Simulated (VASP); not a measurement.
# PtSe2 (P-3m1) in VASP: a series of runs

PtSe2 is run at these levels: PBE+D3(BJ); tasks: relaxation of cell and atoms, single point.

Program: VASP 6.6.1. These are calculated values, not measurements. Logs are shortened: lines on timing, memory, paths and dates and some standing lists are left out, and cuts for length are marked.

## (1) The cell of the first run

It takes space group P-3m1 (No. 164, trigonal). Conventional cell: a = 3.724 Å, b = 3.724 Å, c = 5.062 Å, α = 90.00°, β = 90.00°, γ = 120.00°. Within 3.3 Å of Pt (site symmetry -3m) lie 6 Se at 2.49 Å. Se (site symmetry 3m) has 3 Pt at 2.49 Å and 6 Se at 3.32 Å within 3.4 Å.

## (2) Relaxation of cell and atoms, PBE+D3(BJ)

INCAR reads:

```
SYSTEM = PtSe2
PREC = Accurate ; ENCUT = 500
EDIFF = 1E-7 ; ISMEAR = 0
SIGMA = 0.1 ; LREAL = .False.
LASPH = .True. ; NELM = 120
ALGO = Normal ; ISIF = 3
LWAVE = .False. ; LCHARG = .False.
GGA = PE ; IVDW = 12
IBRION = 2 ; NSW = 100
EDIFFG = -0.05 ; GGA_COMPAT = .False.
NELMIN = 4
```

KPOINTS reads:

```
regular mesh
0
Gamma
  6 6 4
  0 0 0
```

POSCAR reads:

```
PtSe2
1.0
    3.7240006046      0.0000000000      0.0000000000
   -1.8620003023      3.2250791273      0.0000000000
    0.0000000000      0.0000000000      5.0620000000
Pt Se
1 2
Direct
    0.0000000000      0.0000000000      0.0000000000
    0.3333333333      0.6666666667      0.2500000000
    0.6666666667      0.3333333333      0.7500000000
```

Potentials or basis: VASP PAW PBE potentials, release 64 (Pt, Se).

The run is started by

```
$ cat potpaw_PBE.64/Pt/POTCAR potpaw_PBE.64/Se/POTCAR > POTCAR
$ mpirun -np 1 vasp_std > vasp.out
```

OUTCAR:

```text
SYSTEM = PtSe2
   PREC = Accurate
   ENCUT = 500
   EDIFF = 1E-7
   ISMEAR = 0
   LREAL = .False.
   LASPH = .True.
   NELM = 120
   ISIF = 3
   GGA = PE
   IVDW = 12
   IBRION = 2
   NSW = 100
   EDIFFG = -0.05
   NELMIN = 4
 IVDW          = 12

 ion  position               nearest neighbor table
   1  0.000  0.000  0.000-   2 2.49   3 2.49   3 2.49   2 2.49   3 2.49   2 2.49
   2  0.333  0.667  0.250-   1 2.49   1 2.49   1 2.49
   3  0.667  0.333  0.750-   1 2.49   1 2.49   1 2.49

  LATTYP: Found a hexagonal cell.
 ALAT       =     3.7240006046
 C/A-ratio  =     1.3592908642

  Lattice vectors:

 A1 = (   3.7240006046,   0.0000000000,   0.0000000000)
 A2 = (  -1.8620003023,   3.2250791273,   0.0000000000)
 A3 = (   0.0000000000,   0.0000000000,   5.0620000000)

Analysis of symmetry for initial positions (statically):
=====================================================================
 Subroutine PRICEL returns:
 Original cell was already a primitive cell.

 Routine SETGRP: Setting up the symmetry group for a
 hexagonal supercell.

 Subroutine GETGRP returns: Found 12 space group operations
 (whereof 12 operations were pure point group operations)
 out of a pool of 24 trial point group operations.

The static configuration has the point symmetry D_3d.

Analysis of symmetry for dynamics (positions and initial velocities):
=====================================================================
 Subroutine PRICEL returns:
 Original cell was already a primitive cell.

 Routine SETGRP: Setting up the symmetry group for a
 hexagonal supercell.

 Subroutine GETGRP returns: Found 12 space group operations
 (whereof 12 operations were pure point group operations)
 out of a pool of 24 trial point group operations.

The dynamic configuration has the point symmetry D_3d.

 Subroutine INISYM returns: Found 12 space group operations
 (whereof 12 operations are pure point group operations),
 and found     1 'primitive' translations

----------------------------------------------------------------------------------------

                                     Primitive cell

  volume of cell :      60.7956

  direct lattice vectors                    reciprocal lattice vectors
     3.724000605  0.000000000  0.000000000     0.268528420  0.155034956  0.000000000
    -1.862000302  3.225079127  0.000000000     0.000000000  0.310069912  0.000000000
     0.000000000  0.000000000  5.062000000     0.000000000  0.000000000  0.197550375

  length of vectors
     3.724000605  3.724000605  5.062000000     0.310069912  0.310069912  0.197550375

  position of ions in fractional coordinates (direct lattice)
     0.000000000  0.000000000  0.000000000
     0.333333333  0.666666667  0.250000000
     0.666666667  0.333333333  0.750000000

  ion indices of the primitive-cell ions
   primitive index   ion index
                 1           1
                 2           2
                 3           3

----------------------------------------------------------------------------------------

 KPOINTS: regular mesh

Automatic generation of k-mesh.
 Grid dimensions read from file:
 generate k-points for:    6    6    4

 Generating k-lattice:

  Cartesian coordinates                     Fractional coordinates (reciprocal lattice)
     0.044754737  0.025839159  0.000000000     0.166666667  0.000000000  0.000000000
     0.000000000  0.051678319  0.000000000     0.000000000  0.166666667  0.000000000
     0.000000000  0.000000000  0.049387594     0.000000000  0.000000000  0.250000000

  Length of vectors
     0.051678319  0.051678319  0.049387594

  Shift w.r.t. Gamma in fractional coordinates (k-lattice)
     0.000000000  0.000000000  0.000000000

 Subroutine IBZKPT returns following result:
 ===========================================

 Found     24 irreducible k-points:

 Following reciprocal coordinates:
            Coordinates               Weight
  0.000000  0.000000  0.000000      1.000000
  0.166667  0.000000  0.000000      6.000000
  0.333333  0.000000  0.000000      6.000000
  0.500000  0.000000  0.000000      3.000000
  0.166667  0.166667  0.000000      6.000000
  0.333333  0.166667  0.000000     12.000000
[... 16 lines left out ...]
  0.333333  0.166667  0.500000     12.000000
  0.333333  0.333333  0.500000      2.000000
   k-points           NKPTS =     24   k-points in BZ     NKDIM =     24   number of bands    NBANDS=     15
   number of dos      NEDOS =    301   number of ions     NIONS =      3
   total plane-waves  NPLWV =  31360
   dimension x,y,z NGX =    28 NGY =   28 NGZ =   40
   dimension x,y,z NGXF=    56 NGYF=   56 NGZF=   80
   ions per type =               1   2
   NGX,Y,Z   is equivalent  to a cutoff of  12.50, 12.50, 13.14 a.u.
   NGXF,Y,Z  is equivalent  to a cutoff of  25.00, 25.00, 26.27 a.u.
 SYSTEM =  PtSe2
   PREC   = accura    normal or accurate (medium, high low for compatibility)
   ISTART =      0    job   : 0-new  1-cont  2-samecut
   ICHARG =      2    charge: 1-file 2-atom 10-const
   ISPIN  =      1    spin polarized calculation?
   LNONCOLLINEAR =      F non collinear calculations
   LSORBIT =      F    spin-orbit coupling
   LASPH  =      T    aspherical Exc in radial PAW
   ENCUT  =  500.0 eV  36.75 Ry    6.06 a.u.   6.79  6.79  9.23*2*pi/ulx,y,z
   NELM   =    120;   NELMIN=  4; NELMDL= -5     # of ELM steps
   EDIFF  = 0.1E-06   stopping-criterion for ELM
   LREAL  =      F    real-space projection
   EDIFFG = -.5E-01   stopping-criterion for IOM
   NSW    =    100    number of steps for IOM
   IBRION =      2    ionic relax: 0-MD 1-quasi-New 2-CG
   NFREE  =      1    steps in history (QN), initial steepest desc. (CG)
   ISIF   =      3    stress and relaxation
   ISYM   =      2    0-nonsym 1-usesym 2-fastsym
   POTIM  = 0.5000    time-step for ionic-motion
   TEBEG  =    0.0;   TEEND  =   0.0 temperature during run
   PSTRESS=    0.0 pullay stress
   NELECT =      22.0000    total number of electrons
   NUPDOWN=      -1.0000    fix difference up-down
   EMIN   =  10.00;   EMAX   =-10.00  energy-range for DOS
   EFERMI =   0.00;   METHOD = LEGACY
   ISMEAR =     0;   SIGMA  =   0.10  broadening in eV -4-tet -1-fermi 0-gaus
   EFERMI_NEDOS =   21; number of points for ismear=-14 and -15
   IALGO  =     38    algorithm
   IMIX   =      4    mixing-type and parameters
     AMIX     =   0.40;   BMIX     =  1.00
     AMIX_MAG =   1.60;   BMIX_MAG =  1.00
  volume/ion in A,a.u.               =      20.27       136.76
  Fermi-wavevector in a.u.,A,eV,Ry     =   1.166608  2.204570 18.517180  1.360974
  Thomas-Fermi vector in A             =   2.303119
   LORBIT       =      0    0 simple, 1 ext, 2 COOP (PROOUT), +10 PAW based schemes
   GGA     = PE    functional components
   LHFCALC =     F    Hartree Fock is set to
   AEXX    =    0.0000 exact exchange contribution
   IVDW    =    12    specifies the selected vdW correction
   LEPSILON=     F    determine dielectric tensor
   LRPA    =     F    only Hartree local field effects (RPA)
 conjugate gradient relaxation of ions
 non-spin polarized calculation
 Gauss-broadening in eV      SIGMA  =   0.10
  energy-cutoff  :      500.00
  volume of cell :       60.80
 maximum number of plane-waves:      1554
 NGX is ok and might be reduce to    28

--------------------------------------- Ionic step        1  -------------------------------------------

 number of electron      21.9999999 magnetization

 Free energy of the ion-electron system (eV)
  ---------------------------------------------------
  ext. energy  EPLUGINS =         0.00000000
  ---------------------------------------------------
  free energy    TOTEN  =       -14.18764959 eV

  energy without entropy =      -14.18215471  energy(sigma->0) =      -14.18490215

------------------------ aborting loop because EDIFF is reached ----------------------------------------

 Edisp (eV)   -1.43094

 E8    (eV) :    -0.6140

  FORCE on cell =-STRESS in cart. coord.  units (eV):
  Direction    XX          YY          ZZ          XY          YZ          ZX
  --------------------------------------------------------------------------------------
  -------------------------------------------------------------------------------------
  Total       1.57357     1.57357     0.81642     0.00000     0.00000    -0.00000
  in kB      41.46918    41.46918    21.51542     0.00000     0.00000    -0.00000
  external pressure =       34.82 kB  Pullay stress =        0.00 kB

 VOLUME and BASIS-vectors are now :
 -----------------------------------------------------------------------------
  energy-cutoff  :      500.00
  volume of cell :       60.80
      direct lattice vectors                 reciprocal lattice vectors
     3.724000605  0.000000000  0.000000000     0.268528420  0.155034956  0.000000000
    -1.862000302  3.225079127  0.000000000     0.000000000  0.310069912  0.000000000
     0.000000000  0.000000000  5.062000000     0.000000000  0.000000000  0.197550375
[... 83 lines left out ...]
 POSITION                                       TOTAL-FORCE (eV/Angst)
 -----------------------------------------------------------------------------------
     -0.00000      0.00000      0.00000         0.000000     -0.000000      0.000000
     -0.00000      2.17116      1.28363         0.000000      0.000000      0.183828
      1.88028      1.08558      3.80416        -0.000000     -0.000000     -0.183828
 -----------------------------------------------------------------------------------
    total drift:                               -0.000000      0.000000      0.000000

  FREE ENERGIE OF THE ION-ELECTRON SYSTEM (eV)
  ---------------------------------------------------
  free  energy   TOTEN  =       -15.6424002490 eV

  energy  without entropy=      -15.6364674547  energy(sigma->0) =      -15.63943385

[... ionic steps 4 to 10 ...]

--------------------------------------- Ionic step       11  -------------------------------------------

 number of electron      21.9999995 magnetization

------------------------ aborting loop because EDIFF is reached ----------------------------------------

 Edisp (eV)   -1.46389

 E8    (eV) :    -0.6290

  FORCE on cell =-STRESS in cart. coord.  units (eV):
  Direction    XX          YY          ZZ          XY          YZ          ZX
  --------------------------------------------------------------------------------------
  -------------------------------------------------------------------------------------
  Total      -0.10716    -0.10716    -0.27926     0.00000     0.00000     0.00000
  in kB      -2.87817    -2.87817    -7.50042     0.00000     0.00000     0.00000
  external pressure =       -4.42 kB  Pullay stress =        0.00 kB
[... 51 lines left out ...]
 POSITION                                       TOTAL-FORCE (eV/Angst)
 -----------------------------------------------------------------------------------
      3.76977     -0.00000      0.00000        -0.000000     -0.000000      0.000000
     -0.00000      2.17648      1.27237         0.000000      0.000000      0.077822
      1.88489      1.08824      3.51517        -0.000000     -0.000000     -0.077822
 -----------------------------------------------------------------------------------
    total drift:                                0.000000     -0.000000     -0.000000

  FREE ENERGIE OF THE ION-ELECTRON SYSTEM (eV)
  ---------------------------------------------------
  free  energy   TOTEN  =       -15.6680329645 eV

  energy  without entropy=      -15.6635255347  energy(sigma->0) =      -15.66577925

--------------------------------------- Ionic step       13  -------------------------------------------

 number of electron      21.9999996 magnetization

 Free energy of the ion-electron system (eV)
  ---------------------------------------------------
  ext. energy  EPLUGINS =         0.00000000
  ---------------------------------------------------
  free energy    TOTEN  =       -14.19775395 eV

  energy without entropy =      -14.19345810  energy(sigma->0) =      -14.19560602

 E-fermi :   6.7293     XC(G=0): -10.8323

 val. band max:        6.7022580190   @ k =   0.3333   0.3333   0.0000
 cond. band min:       6.8427265635   @ k =   0.1667   0.1667   0.5000
 fundamental gap:      0.1404685445
 Fermi energy:         6.7293289452

 k-point     1 :       0.0000    0.0000    0.0000
  band No.  band energies     occupation
      1      -8.9468      2.00000
      2      -5.8591      2.00000
      3      -0.4076      2.00000
      4       0.5243      2.00000
      5       0.5243      2.00000
      6       2.9556      2.00000
      7       2.9556      2.00000
      8       4.2517      2.00000
      9       5.7307      2.00000
     10       5.7307      2.00000
     11       7.4993      0.00000
     12       7.7941      0.00000
     13       7.7941      0.00000
     14      10.1012      0.00000
     15      10.8521      0.00000
[... 438 lines left out ...]
 POSITION                                       TOTAL-FORCE (eV/Angst)
 -----------------------------------------------------------------------------------
     -0.00000      0.00000      0.00000         0.000000     -0.000000      0.000000
     -0.00000      2.17388      1.28631        -0.000000     -0.000000     -0.025928
      1.88264      1.08694      3.54612         0.000000      0.000000      0.025928
 -----------------------------------------------------------------------------------
    total drift:                               -0.000000      0.000000      0.000000

  FREE ENERGIE OF THE ION-ELECTRON SYSTEM (eV)
  ---------------------------------------------------
  free  energy   TOTEN  =       -15.6697949346 eV

  energy  without entropy=      -15.6654990798  energy(sigma->0) =      -15.66764701

 reached required accuracy - stopping structural energy minimisation
```

Run time: 3.4 min. Hardware: 1 thread of Intel Xeon 8481C, shared host; peak memory 0.21 GiB.

Results:

```yaml
Free_energy: -15.6698 eV
Relaxed_volume: 19.78 Å³/atom
Relaxed_cell: a = 3.765 Å, b = 3.765 Å, c = 4.832 Å, α = 90.00°, β = 90.00°, γ = 120.00°
Space_group_after_relaxing_to_0.1_Å: P-3m1 (No. 164)
Energy_gained_by_relaxing: 17.1 meV/atom
Ionic_steps: 13
Pressure_after_relaxing: 0.1 GPa
Largest_force_after_relaxing: 0.026 eV/Å
Band_gap_on_the_k_mesh: zero (bands 11 and 12 overlap by 0.80 eV)
Dispersion_energy_per_atom: -0.491 eV
```

Forces in eV/Å, atoms in the order of the input:
```
Pt   0.000  0.000  0.000
Se   0.000  0.000 -0.026
Se   0.000  0.000  0.026
```

The path:
```
step  energy change (eV)  largest force (eV/Å)  pressure (GPa)  volume (Å³)
   1              0.0000                0.6085            3.48        60.80
   2              0.0311                0.3821           -5.83        64.75
   3             -0.0238                0.1838           -0.58        62.31
   4             -0.0238                0.1917           -0.50        62.28
   5             -0.0291                0.1698           -0.45        61.91
   6             -0.0422                0.0881           -0.19        60.80
   7             -0.0435                0.1816            0.84        58.59
   8             -0.0481                0.0148            0.25        59.75
   9             -0.0483                0.0408            0.34        59.55
  10             -0.0486                0.1679           -1.14        59.74
  11             -0.0501                0.1068           -0.44        59.65
  12             -0.0494                0.0778            0.84        58.92
  13             -0.0512                0.0259            0.11        59.33
```

Final structure:
```xyz
3
Lattice="3.7653 0.0000 0.0000 -1.8826 3.2608 0.0000 0.0000 0.0000 4.8324" Properties=species:S:1:pos:R:3 pbc="T T T"
Pt    0.0000    0.0000    0.0000
Se    0.0000    2.1739    1.2863
Se    1.8826    1.0869    3.5461
```

Levels at points of the mesh, in eV from the Fermi level:
| k point | band 7 | band 8 | band 9 | band 10 | band 11 | band 12 | band 13 | band 14 | band 15 |
| --- | --- | --- | --- | --- | --- | --- | --- | --- | --- |
| (0.00, 0.00, 0.00) | -3.77 | -2.48 | -1.00 | -1.00 | 0.77 | 1.06 | 1.06 | 3.37 | 4.12 |
| (0.50, 0.00, 0.00) | -3.72 | -3.70 | -3.29 | -3.23 | -2.90 | 0.50 | 2.50 | 5.05 | 6.11 |
| (0.00, 0.00, 0.50) | -3.83 | -2.93 | -1.71 | -1.71 | -1.71 | 2.33 | 2.33 | 4.99 | 6.55 |
| (0.50, 0.00, 0.50) | -3.36 | -3.31 | -3.05 | -2.57 | -1.12 | 0.61 | 1.48 | 4.91 | 4.91 |

Caveat: spin-orbit coupling is left out, which moves the levels of the heavy elements; the relaxation stopped at a loose force limit of 0.05 eV/Å, so its end isn't a converged minimum.

## (3) Single point, PBE+D3(BJ)

This run uses another cell than the first one, of 19.90 Å³/atom.

INCAR reads:

```
SYSTEM = PtSe2
ALGO = Normal
EDIFF = 1E-6
ENCUT = 500
GGA = PE
GGA_COMPAT = .False.
ISIF = 2
ISMEAR = 0
IVDW = 12
LASPH = .True.
LCHARG = .False.
LREAL = .False.
LWAVE = .False.
NBANDS = 18
NELM = 120
PREC = Accurate
SIGMA = 0.1
```

KPOINTS reads:

```
k-points
0
Gamma
  6 6 4
  0 0 0
```

POSCAR reads:

```
PtSe2
1.0
    3.7644886810      0.0000000000      0.0000000000
   -1.8822443405      3.2601428300      0.0000000000
    0.0000000000      0.0000000000      4.8643362638
Pt Se
1 2
Direct
    0.0000000000      0.0000000000      0.0000000000
    0.3333333333      0.6666666667      0.2644842145
    0.6666666667      0.3333333333      0.7355157855
```

Potentials or basis: VASP PAW PBE potentials, release 64 (Pt, Se).

The run is started by

```
$ cat potpaw_PBE.64/Pt/POTCAR potpaw_PBE.64/Se/POTCAR > POTCAR
$ mpirun -np 1 vasp_std > vasp.out
```

Wall time 18 s (1 thread of Intel Xeon 8481C, shared host); peak memory 0.19 GiB.

Results (log left out):

| Item | Value |
| --- | --- |
| Free energy | -15.6694 eV |
| Pressure | -0.1 GPa |
| Largest force | 0.013 eV/Å |
| Band gap on the k mesh | zero (bands 11 and 12 overlap by 0.76 eV) |
| Dispersion energy per atom | -0.487 eV |

Forces in eV/Å, atoms in the order of the input:
```
Pt   0.000  0.000  0.000
Se   0.000  0.000  0.013
Se   0.000  0.000 -0.013
```

Stress tensor (GPa, compression positive):
```
 0.02  0.00  0.00
 0.00  0.02  0.00
 0.00  0.00 -0.21
```

Levels at points of the mesh, in eV from the Fermi level:
```
           k point  band 8  band 9  band 10  band 11  band 12  band 13  band 14  band 15
(0.00, 0.00, 0.00)   -2.49   -1.00    -1.00     0.73     1.10     1.10     3.40     4.10
(0.50, 0.00, 0.00)   -3.66   -3.30    -3.24    -2.90     0.51     2.46     5.01     6.07
(0.00, 0.00, 0.50)   -2.93   -1.71    -1.68    -1.68     2.31     2.31     4.97     6.49
(0.50, 0.00, 0.50)   -3.32   -3.06    -2.59    -1.14     0.64     1.47     4.84     4.89
```

Caveat: spin-orbit coupling is left out, which moves the levels of the heavy elements.

The gap in the log of VASP goes by the Fermi energy; the results here count the filled bands.